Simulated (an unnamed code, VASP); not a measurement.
**Co: VASP beside the unnamed code**

Contents of INCAR:

```
  ALGO = Normal
  DIPOL = 0.5 0.5 0.500
  EDIFF = 1E-6
  ENCUT = 520
  GGA = PS
  GGA_COMPAT = F
  IDIPOL = 3
  ISIF = 2
  ISMEAR = 0
  ISPIN = 2
  LASPH = T
  LCHARG = F
  LDIPOL = T
  LMAXMIX = 4
  LORBIT = 11
  LREAL = F
  LWAVE = F
  MAGMOM = 1.8 1.8
  NBANDS = 20
  NELM = 200
  NELMDL = -8
  PREC = Accurate
  SIGMA = 0.1
```

File KPOINTS:

```
k-points
0
Gamma
  15 15 1
```

The input POSCAR:

```
Co
1.0
    2.4564188984      0.0000000000      0.0000000000
   -1.2282094492      2.1273211683      0.0000000000
    0.0000000000      0.0000000000     16.9847900577
Co
2
Direct
    0.3333333333      0.6666666667      0.4415715457
    0.6666666667      0.3333333333      0.5584284543
```

Input for the unnamed code:

```yaml
crystal:
  lattice:
    - [2.4564188984, 0.0, 0.0]
    - [-1.2282094492, 2.1273211683, 0.0]
    - [0.0, 0.0, 16.9847900577]
  atoms:
    - { symbol: Co, position: [0.3333333333, 0.6666666667, 0.4415715457], spin: 1.8 }
    - { symbol: Co, position: [0.6666666667, 0.3333333333, 0.5584284543], spin: 1.8 }
basis:
  ecutwfc: 420
kpoints:
  mp_grid: { grid: [15, 15, 1] }
hamiltonian:
  xc: pbesol
scf:
  occupations: { method: gaussian, width: 0.1 }
output:
  forces: true
  stress: true
  eigenvalues: true
  populations: true
  write_density: true
  write_potential: true
  elf: true
  volumetric_format: npy
magnetization:
  spin_polarized: true
efield:
  axis: 3
  dipole_correction: true
  ramp_width: 0.04
```

Alike in both runs: task single point; functional PBEsol; k mesh 15 × 15 × 1; occupations gaussian, width 0.1 eV; collinear spin.

```csv
,VASP,unnamed code
version,VASP 6.6.1,unnamed code
potentials or method,"VASP PAW PBE potentials, release 64 (Co)","scalar-relativistic, plane waves, PAW"
plane-wave cutoff (eV),520,420
valence electrons in the cell,18,34
```

The unnamed code gave:

| Item | Value |
| --- | --- |
| gap on the k mesh at the Fermi level (eV) | none |
| rms of the force components (eV/Å) | 0.406 |
| net moment per atom (μB) | 1.70 |
| size of the moment on the site where the two differ most (μB) | 1.77 |

Question: What did VASP give for the same quantities?

Answer: gap on the k mesh at the Fermi level (eV): none; rms of the force components (eV/Å): 0.422; net moment per atom (μB): 1.70; size of the moment on the site where the two differ most (μB): 1.72.

VASP's potentials were made for PBE, not for PBEsol. Site moments also hang on the region over which each program counts them. Atom by atom the forces differ by 0.015 eV/Å (rms over components). A gap of «none» marks a metal or a gap that the smearing closes. With one functional, cell and mesh, what is left measures potentials, basis and numerics. VASP's potentials hold 18 valence electrons a cell and the unnamed code's 34, so a difference there can come from the potentials and not from the codes. The unnamed code's warnings: xc potential rough in thin density.

Time and hardware:

- unnamed code: 9 s of wall time on 2 threads of an Intel Xeon Platinum 8259CL (Skylake/Cascade Lake), started by `dft run input.yaml --threads 2 --pin off --max-ram 5120MiB --backend cpu --events-out ev --progress --plain --runs-dir out`.

Each run was timed once on a shared host, so it is rough. A time includes anything else that the run computed. The unnamed code was a development build. These times show the scale of the cost.
